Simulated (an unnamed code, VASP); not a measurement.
## One calculation of H3CCl, two programs

```
CELL_PARAMETERS angstrom
8.38152 0.00000 0.00000
0.00000 8.38152 0.00000
0.00000 0.00000 8.38152
ATOMIC_POSITIONS crystal
C 0.51628 0.28494 0.86292
C 0.10447 0.07352 0.82753
C 0.81388 0.71786 0.27095
C 0.54563 0.86670 0.89317
C 0.09010 0.06774 0.42106
C 0.12845 0.48447 0.51003
C 0.58173 0.35356 0.31617
C 0.17957 0.70044 0.04748
Cl 0.55611 0.47532 0.77281
Cl 0.13140 0.08041 0.04155
Cl 0.69015 0.88584 0.32180
Cl 0.74170 0.87631 0.80872
Cl 0.21592 0.89526 0.45210
Cl 0.05419 0.47687 0.71085
Cl 0.48538 0.20386 0.43440
Cl 0.14080 0.49609 0.10507
H 0.48982 0.20014 0.76617
H 0.62445 0.24816 0.92714
H 0.41359 0.29754 0.94376
H 0.98639 0.12298 0.80104
H 0.19816 0.14637 0.77353
H 0.11330 0.94894 0.78965
H 0.80917 0.70021 0.14136
H 0.93671 0.74242 0.31013
H 0.76722 0.61327 0.33482
H 0.45919 0.88446 0.79681
H 0.53077 0.74803 0.94538
H 0.53462 0.95912 0.98484
H 0.06238 0.11823 0.53838
H 0.15889 0.15362 0.34953
H 0.98109 0.02906 0.36021
H 0.14662 0.60979 0.47892
H 0.24122 0.41883 0.50596
H 0.04024 0.43071 0.43044
H 0.53120 0.46978 0.34756
H 0.71000 0.34890 0.34186
H 0.55882 0.32617 0.19047
H 0.26647 0.75173 0.13073
H 0.22460 0.69725 0.92481
H 0.06721 0.76624 0.05354
```

Alike in both runs: functional PBE; dispersion D3(BJ); k mesh 1 × 1 × 1; occupations fermi-dirac, width 0.05 eV; no spin polarisation.

The unnamed code relaxed the structure, and its values are those at the end. VASP's run is a single point on that final structure, the one shown.

|  | VASP | unnamed code |
| --- | --- | --- |
| version | VASP 6.6.1 | unnamed code |
| potentials or method | VASP PAW PBE potentials, release 64 (C_h, Cl, H_h) | scalar-relativistic, plane waves, PAW |
| plane-wave cutoff (eV) | 1000 | 420 |
| valence electrons in the cell | 112 | 112 |

The unnamed code gave:

* rms of the force components (eV/Å): 0.075

Question: Which values does VASP return?

Answer: rms of the force components (eV/Å): 0.090.

Run times:

- unnamed code: 30 s of wall time on 1 thread of an Intel Xeon Platinum 8488C (Sapphire Rapids), started by `dft run input.yaml --threads 1 --pin off --max-ram 3072MiB --backend cpu --events-out ev --progress --plain --runs-dir out`.

Each time is that of a single run on a host shared with other jobs, which can slow it. The unnamed code's time covers its whole relaxation, of 12 steps. The unnamed code was a development build. These times show the scale of the cost.
